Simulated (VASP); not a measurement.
Set up this calculation in VASP 6.6.1, as the native input.

```yaml
Task: single point
Functional: r2SCAN
Dispersion: rVV10
Potentials_or_basis: VASP PAW PBE potentials, release 64 (P)
Cutoff: 550 eV
k_mesh: 20 × 20 × 20
Occupations: gaussian, width 0.1 eV
Spin: no spin polarisation
Dipole_correction: no
Further_INCAR_settings: ALGO = Normal; EDIFF = 1e-06; NBANDS = 8
```

Crystal: P.

```
P
1.0
     1.96376    0.00000    0.00000
     0.00000    1.96376    0.00000
     0.00000    0.00000    1.96376
P
1
Direct
  0.00000 0.00000 0.00000
```

This isn't the form of P at room conditions, which is orthorhombic.

These files were run (other wordings do the same):

POSCAR

```
P
1.0
    1.9637635936      0.0000000000      0.0000000000
    0.0000000000      1.9637635936      0.0000000000
    0.0000000000      0.0000000000      1.9637635936
P
1
Direct
    0.0000000000      0.0000000000      0.0000000000
```

INCAR.step1

```
PREC     = Accurate       # precision mode
ENCUT    = 550            # plane-wave cutoff, eV
ISMEAR   = 0              # smearing method
SIGMA    = 0.1            # smearing width, eV
LREAL    = F              # projectors in reciprocal space
LASPH    = T              # aspherical terms in the spheres
NELM     = 120            # most SCF steps
NBANDS   = 8              # bands
GGA      = PE             # functional
ALGO     = Normal         # electronic algorithm
EDIFF    = 1E-5           # SCF threshold, eV
LWAVE    = T              # write WAVECAR
LCHARG   = F              # write CHGCAR
GGA_COMPAT= F
```

INCAR.step2

```
PREC     = Accurate       # precision mode
ENCUT    = 550            # plane-wave cutoff, eV
EDIFF    = 1E-6           # SCF threshold, eV
ISMEAR   = 0              # smearing method
SIGMA    = 0.1            # smearing width, eV
LREAL    = F              # projectors in reciprocal space
LASPH    = T              # aspherical terms in the spheres
NELM     = 120            # most SCF steps
ALGO     = Normal         # electronic algorithm
ISIF     = 2              # what is computed and relaxed
LWAVE    = F              # write WAVECAR
LCHARG   = F              # write CHGCAR
METAGGA  = R2SCAN         # meta-GGA
LMIXTAU  = T            
LUSE_VDW = T            
IVDW_NL  = 2            
BPARAM   = 11.95        
CPARAM   = 0.0093       
NBANDS   = 8              # bands
ISTART   = 1            
GGA_COMPAT= F
```

KPOINTS

```
Automatic mesh
0
Gamma
  20 20 20
```

Potentials or basis: VASP PAW PBE potentials, release 64 (P).

Launch:

```sh
$ cat potpaw_PBE.64/P/POTCAR > POTCAR
$ cp INCAR.step1 INCAR
$ mpirun -np 1 vasp_std > vasp.out
$ cp INCAR.step2 INCAR
$ mpirun -np 1 vasp_std > vasp.out
```

Results of the run:

| Property | Result |
| --- | --- |
| Pressure | 295.8 GPa |
| Band gap on the k mesh | zero (an odd number of electrons rules out a gap without spin polarisation) |

Caveat: the cell stands under pressure; the PAW data sets were made with another functional, which shifts forces and pressure a little; an odd number of electrons without spin polarisation forces a metal; a magnetic or distorted state may lie lower.

Run time: 44 s on 1 thread of Intel Xeon 8259CL, with other jobs on the host, peak memory 0.16 GiB.
